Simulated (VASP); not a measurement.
## ScInF6: single point with PBE

ScInF6:

```
CELL_PARAMETERS angstrom
0.00000 4.12502 4.12502
4.12502 0.00000 4.12502
4.12502 4.12502 0.00000
ATOMIC_POSITIONS crystal
Sc 0.50000 0.50000 0.50000
In 0.00000 0.00000 0.00000
F 0.74580 0.25420 0.25420
F 0.25420 0.74580 0.74580
F 0.25420 0.74580 0.25420
F 0.74580 0.25420 0.74580
F 0.25420 0.25420 0.74580
F 0.74580 0.74580 0.25420
```

The cell was generated, and may not be a known phase.

```json
{
 "Program": "VASP 6.6.1",
 "Task": "single point",
 "Functional": "PBE",
 "Potentials or basis": "VASP PAW PBE potentials, release 64 (Sc_sv, In_d, F)",
 "Cutoff": "520 eV",
 "k mesh": "6 × 6 × 6",
 "Occupations": "gaussian, width 0.02 eV",
 "Spin": "no spin polarisation",
 "Dipole correction": "no",
 "Further INCAR settings": "ALGO = Normal; EDIFF = 1e-06; NBANDS = 43"
}
```

```json
{
  "Pressure": "0.4 GPa",
  "Largest force": "0.026 eV/Å",
  "Band gap on the k mesh": "5.73 eV"
}
```

Forces on the atoms (eV/Å):
```
Sc   0.000  0.000  0.000
In   0.000  0.000  0.000
F   -0.026  0.000  0.000
F    0.026  0.000  0.000
F    0.000 -0.026  0.000
F    0.000  0.026  0.000
F    0.000  0.000 -0.026
F    0.000  0.000  0.026
```

Levels at points of the mesh, in eV from the valence-band top:
```tsv
k point	band 29	band 30	band 31	band 32	band 33	band 34	band 35	band 36	band 37	band 38
(0.00, 0.00, 0.00)	-0.51	-0.51	0.00	0.00	0.00	5.73	6.88	6.88	6.88	9.07
(0.50, 0.00, 0.00)	-0.37	-0.30	-0.30	-0.28	-0.24	6.83	6.85	6.91	6.91	8.61
(0.50, 0.50, 0.00)	-0.53	-0.53	-0.51	-0.51	0.00	5.82	6.89	6.97	6.97	9.08
```

It took 53 s on 1 thread of Intel(R) Xeon(R) 6975P-C (Granite Rapids), with other jobs on the host, peak memory 0.35 GiB.

Caveat: spin-orbit coupling is left out, which moves the levels of the heavy elements. A k mesh can miss the band edges.
